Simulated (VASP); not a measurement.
# SiC3 (R3m) in VASP: single point with PBE

Aim: the single point of SiC3 with PBE.

Program: VASP 6.6.1. These are calculated values, not measurements. Logs are shortened: lines on timing, memory, paths and dates and some standing lists are left out, and cuts for length are marked.

### Step 1. The cell of the first run

The structure is trigonal, space group R3m (No. 160). The conventional cell has a = 2.840 Å, b = 2.840 Å, c = 14.088 Å, α = 90.00°, β = 90.00°, γ = 120.00°. Si (site symmetry 3m) has 4 C at 1.80 to 1.90 Å within 2.4 Å. C (site symmetry 3m) has 4 C at 1.54 to 1.72 Å within 2.0 Å. C (site symmetry 3m) has 1 C at 1.54 Å and 3 Si at 1.80 Å within 2.0 Å. C (site symmetry 3m) has 3 C at 1.72 Å and 1 Si at 1.90 Å within 2.3 Å.

### Step 2. Single point, PBE

The input, INCAR:

```
PREC = Accurate
ENCUT = 600
EDIFF = 1E-6
ISMEAR = 0
SIGMA = 0.2
LREAL = F
LASPH = T
NELM = 120
ALGO = Normal
ISIF = 2
LWAVE = F
LCHARG = T
GGA = PE
LELF = T
LVHAR = T
NBANDS = 16
GGA_COMPAT = F
```

The input, KPOINTS:

```
regular mesh
0
Gamma
  7 7 7
```

The input, POSCAR:

```
SiC3
1.0
    1.4201272106      0.8199108273      4.6958957230
   -1.4201272106      0.8199108273      4.6958957230
    0.0000000000     -1.6398216547      4.6958957230
Si C
1 3
Direct
    0.0074937596      0.0074937596      0.0074937596
    0.5022090501      0.5022090501      0.5022090501
    0.3930296337      0.3930296337      0.3930296337
    0.8727675566      0.8727675566      0.8727675566
```

Potentials or basis: VASP PAW PBE potentials, release 64 (Si, C).

The run is started by

```bash
$ cat potpaw_PBE.64/Si/POTCAR potpaw_PBE.64/C/POTCAR > POTCAR
$ mpirun -np 1 vasp_std > vasp.out
```

OUTCAR:

```text
PREC = Accurate
   ENCUT = 600
   EDIFF = 1E-6
   ISMEAR = 0
   LREAL = F
   LASPH = T
   NELM = 120
   ISIF = 2
   GGA = PE

 ion  position               nearest neighbor table
   1  0.007  0.007  0.007-   3 1.80   3 1.80   3 1.80   4 1.90
   2  0.502  0.502  0.502-   3 1.54   4 1.72   4 1.72   4 1.72
   3  0.393  0.393  0.393-   2 1.54   1 1.80   1 1.80   1 1.80
   4  0.873  0.873  0.873-   2 1.72   2 1.72   2 1.72   1 1.90

  LATTYP: Found a trigonal (rhomboedric) cell.
 ALAT       =     4.9739774527
 COS(alpha) =     0.8369664937

  Lattice vectors:

 A1 = (   1.4201272106,   0.8199108273,   4.6958957230)
 A2 = (  -1.4201272106,   0.8199108273,   4.6958957230)
 A3 = (   0.0000000000,  -1.6398216547,   4.6958957230)

Analysis of symmetry for initial positions (statically):
=====================================================================
 Subroutine PRICEL returns:
 Original cell was already a primitive cell.

 Routine SETGRP: Setting up the symmetry group for a
 trigonal (rhombohedral) supercell.

 Subroutine GETGRP returns: Found  6 space group operations
 (whereof  6 operations were pure point group operations)
 out of a pool of 12 trial point group operations.

The static configuration has the point symmetry C_3v.

Analysis of symmetry for dynamics (positions and initial velocities):
=====================================================================
 Subroutine PRICEL returns:
 Original cell was already a primitive cell.

 Routine SETGRP: Setting up the symmetry group for a
 trigonal (rhombohedral) supercell.

 Subroutine GETGRP returns: Found  6 space group operations
 (whereof  6 operations were pure point group operations)
 out of a pool of 12 trial point group operations.

The dynamic configuration has the point symmetry C_3v.

 Subroutine INISYM returns: Found  6 space group operations
 (whereof  6 operations are pure point group operations),
 and found     1 'primitive' translations

----------------------------------------------------------------------------------------

                                     Primitive cell

  volume of cell :      32.8068

  direct lattice vectors                    reciprocal lattice vectors
     1.420127211  0.819910827  4.695895723     0.352081135  0.203274138  0.070983973
    -1.420127211  0.819910827  4.695895723    -0.352081135  0.203274138  0.070983973
     0.000000000 -1.639821655  4.695895723     0.000000000 -0.406548276  0.070983973

  length of vectors
     4.973977453  4.973977453  4.973977453     0.412698710  0.412698710  0.412698710

  position of ions in fractional coordinates (direct lattice)
     0.007493760  0.007493760  0.007493760
     0.502209050  0.502209050  0.502209050
     0.393029634  0.393029634  0.393029634
     0.872767557  0.872767557  0.872767557

  ion indices of the primitive-cell ions
   primitive index   ion index
                 1           1
                 2           2
                 3           3
                 4           4

----------------------------------------------------------------------------------------

 KPOINTS: regular mesh

Automatic generation of k-mesh.
 Grid dimensions read from file:
 generate k-points for:    7    7    7

 Generating k-lattice:

  Cartesian coordinates                     Fractional coordinates (reciprocal lattice)
     0.050297305  0.029039163  0.010140568     0.142857143  0.000000000  0.000000000
    -0.050297305  0.029039163  0.010140568     0.000000000  0.142857143  0.000000000
     0.000000000 -0.058078325  0.010140568     0.000000000  0.000000000  0.142857143

  Length of vectors
     0.058956959  0.058956959  0.058956959

  Shift w.r.t. Gamma in fractional coordinates (k-lattice)
     0.000000000  0.000000000  0.000000000

 Subroutine IBZKPT returns following result:
 ===========================================

 Found     44 irreducible k-points:

 Following reciprocal coordinates:
            Coordinates               Weight
  0.000000  0.000000  0.000000      1.000000
  0.142857  0.000000  0.000000      6.000000
  0.285714 -0.000000  0.000000      6.000000
  0.428571  0.000000  0.000000      6.000000
  0.142857  0.142857  0.000000      6.000000
  0.285714  0.142857  0.000000     12.000000
[... 16 lines left out ...]
  0.285714  0.285714  0.142857      6.000000
  0.428571  0.285714  0.142857     12.000000
 [... further k-points ...]
   k-points           NKPTS =     44   k-points in BZ     NKDIM =     44   number of bands    NBANDS=     16
   number of dos      NEDOS =    301   number of ions     NIONS =      4
   total plane-waves  NPLWV =  64000
   dimension x,y,z NGX =    40 NGY =   40 NGZ =   40
   dimension x,y,z NGXF=    80 NGYF=   80 NGZF=   80
   ions per type =               1   3
   NGX,Y,Z   is equivalent  to a cutoff of  13.37, 13.37, 13.37 a.u.
   NGXF,Y,Z  is equivalent  to a cutoff of  26.74, 26.74, 26.74 a.u.
 SYSTEM =  unknown system
   PREC   = accura    normal or accurate (medium, high low for compatibility)
   ISTART =      0    job   : 0-new  1-cont  2-samecut
   ICHARG =      2    charge: 1-file 2-atom 10-const
   ISPIN  =      1    spin polarized calculation?
   LNONCOLLINEAR =      F non collinear calculations
   LSORBIT =      F    spin-orbit coupling
   LASPH  =      T    aspherical Exc in radial PAW
   ENCUT  =  600.0 eV  44.10 Ry    6.64 a.u.   9.93  9.93  9.93*2*pi/ulx,y,z
   NELM   =    120;   NELMIN=  2; NELMDL= -5     # of ELM steps
   EDIFF  = 0.1E-05   stopping-criterion for ELM
   LREAL  =      F    real-space projection
   EDIFFG = 0.1E-04   stopping-criterion for IOM
   NSW    =      0    number of steps for IOM
   IBRION =     -1    ionic relax: 0-MD 1-quasi-New 2-CG
   NFREE  =      0    steps in history (QN), initial steepest desc. (CG)
   ISIF   =      2    stress and relaxation
   ISYM   =      2    0-nonsym 1-usesym 2-fastsym
   POTIM  = 0.5000    time-step for ionic-motion
   TEBEG  =    0.0;   TEEND  =   0.0 temperature during run
   PSTRESS=    0.0 pullay stress
   NELECT =      16.0000    total number of electrons
   NUPDOWN=      -1.0000    fix difference up-down
   EMIN   =  10.00;   EMAX   =-10.00  energy-range for DOS
   EFERMI =   0.00;   METHOD = LEGACY
   ISMEAR =     0;   SIGMA  =   0.20  broadening in eV -4-tet -1-fermi 0-gaus
   EFERMI_NEDOS =   21; number of points for ismear=-14 and -15
   IALGO  =     38    algorithm
   IMIX   =      4    mixing-type and parameters
     AMIX     =   0.40;   BMIX     =  1.00
     AMIX_MAG =   1.60;   BMIX_MAG =  1.00
  volume/ion in A,a.u.               =       8.20        55.35
  Fermi-wavevector in a.u.,A,eV,Ry     =   1.288626  2.435150 22.593258  1.660558
  Thomas-Fermi vector in A             =   2.420569
   LORBIT       =      0    0 simple, 1 ext, 2 COOP (PROOUT), +10 PAW based schemes
   GGA     = PE    functional components
   LHFCALC =     F    Hartree Fock is set to
   AEXX    =    0.0000 exact exchange contribution
   IVDW    =     0    specifies the selected vdW correction
   LEPSILON=     F    determine dielectric tensor
   LRPA    =     F    only Hartree local field effects (RPA)
 non-spin polarized calculation
 Gauss-broadening in eV      SIGMA  =   0.20
  energy-cutoff  :      600.00
  volume of cell :       32.81
 maximum number of plane-waves:      1106
   NGX = 19   NGY = 19   NGZ = 19

 number of electron      16.0000000 magnetization

 Free energy of the ion-electron system (eV)
  ---------------------------------------------------
  ext. energy  EPLUGINS =         0.00000000
  ---------------------------------------------------
  free energy    TOTEN  =       -31.04222170 eV

  energy without entropy =      -31.04222170  energy(sigma->0) =      -31.04222170

 E-fermi :   9.7754     XC(G=0): -11.9646

 val. band max:        9.0543503609   @ k =   0.0000   0.0000   0.0000
 cond. band min:      10.5220883947   @ k =  -0.4286  -0.4286   0.1429
 fundamental gap:      1.4677380338
 Fermi energy:         9.7754138269

 k-point     1 :       0.0000    0.0000    0.0000
  band No.  band energies     occupation
      1      -9.3768      2.00000
      2      -4.6980      2.00000
      3      -2.2466      2.00000
      4       6.1697      2.00000
      5       6.1697      2.00000
      6       7.9864      2.00000
[... 8 lines left out ...]
     15      17.5747      0.00000
     16      22.1000      0.00000

 k-point     2 :       0.1429    0.0000    0.0000
  band No.  band energies     occupation
      1      -8.9721      2.00000
      2      -4.4158      2.00000
      3      -1.8149      2.00000
      4       4.4001      2.00000
      5       5.6525      2.00000
      6       7.1749      2.00000
[... 8 lines left out ...]
     15      18.5853      0.00000
     16      22.2862      0.00000

 k-point     3 :       0.2857   -0.0000    0.0000
  band No.  band energies     occupation
      1      -7.7925      2.00000
      2      -3.6276      2.00000
      3      -0.8414      2.00000
      4       1.6404      2.00000
      5       4.2772      2.00000
      6       4.7407      2.00000
[... 8 lines left out ...]
     15      20.0429      0.00000
     16      21.2025      0.00000

 k-point     4 :       0.4286    0.0000    0.0000
  band No.  band energies     occupation
      1      -6.0540      2.00000
      2      -3.3787      2.00000
      3      -1.0342      2.00000
      4       1.4451      2.00000
      5       2.0623      2.00000
      6       4.1570      2.00000
[... 8 lines left out ...]
     15      20.0912      0.00000
     16      21.3400      0.00000
[... 324 lines left out ...]
 k-point    22 :      -0.1429    0.1429    0.1429
  band No.  band energies     occupation
      1      -7.8251      2.00000
      2      -3.3676      2.00000
      3      -1.1751      2.00000
      4       1.7971      2.00000
      5       3.7777      2.00000
      6       4.6223      2.00000
[... 8 lines left out ...]
     15      20.4510      0.00000
     16      21.6061      0.00000

 k-point    23 :       0.2857    0.2857    0.1429
  band No.  band energies     occupation
      1      -8.7355      2.00000
      2      -5.5338      2.00000
      3      -0.2498      2.00000
      4       4.5228      2.00000
      5       5.5131      2.00000
      6       6.2737      2.00000
[... 8 lines left out ...]
     15      18.9749      0.00000
     16      21.0505      0.00000

 k-point    24 :       0.4286    0.2857    0.1429
  band No.  band energies     occupation
      1      -7.8793      2.00000
      2      -5.0707      2.00000
      3       0.5095      2.00000
      4       2.7944      2.00000
      5       3.9423      2.00000
      6       5.3476      2.00000
[... 8 lines left out ...]
     15      19.1772      0.00000
     16      20.3258      0.00000

 [... further k-points ...]
[... 5 lines left out ...]
  --------------------------------------------------------------------------------------
  -------------------------------------------------------------------------------------
  Total       -0.1180276     -0.1180276     -0.1303185      0.0000000      0.0000000      0.0000000
  in kB       -5.7640862     -5.7640862     -6.3643354      0.0000000      0.0000000      0.0000000
  external PRESSURE =      -5.9641692 kB  Pullay stress =       0.0000000 kB

 VOLUME and BASIS-vectors are now :
 -----------------------------------------------------------------------------
  energy-cutoff  :      600.00
  volume of cell :       32.81
      direct lattice vectors                 reciprocal lattice vectors
     1.420127211  0.819910827  4.695895723     0.352081135  0.203274138  0.070983973
    -1.420127211  0.819910827  4.695895723    -0.352081135  0.203274138  0.070983973
     0.000000000 -1.639821655  4.695895723     0.000000000 -0.406548276  0.070983973

 POSITION                                       TOTAL-FORCE (eV/Angst)
 -----------------------------------------------------------------------------------
      0.00000     -0.00000      0.10557         0.000000     -0.000000      0.016938
      0.00000     -0.00000      7.07496         0.000000     -0.000000      0.036802
      0.00000     -0.00000      5.53688         0.000000      0.000000     -0.057119
      0.00000     -0.00000     12.29528         0.000000     -0.000000      0.003379
 -----------------------------------------------------------------------------------
    total drift:                                0.000000     -0.000000      0.000052

  FREE ENERGIE OF THE ION-ELECTRON SYSTEM (eV)
  ---------------------------------------------------
  free  energy   TOTEN  =       -31.0422216995 eV

  energy  without entropy=      -31.0422216960  energy(sigma->0) =      -31.04222170
```

Run time: 56 s. Hardware: 1 thread of Intel Xeon 8481C, shared host; peak memory 0.23 GiB.

What came out:

```
Free energy            : -31.0422 eV
Pressure               : -0.6 GPa
Largest force          : 0.057 eV/Å
Band gap on the k mesh : 1.47 eV (least direct gap 3.10 eV)
```

Forces on the atoms (eV/Å):
```
Si   0.000  0.000  0.017
C    0.000  0.000  0.037
C    0.000  0.000 -0.057
C    0.000  0.000  0.003
```

A k mesh can miss the band edges.
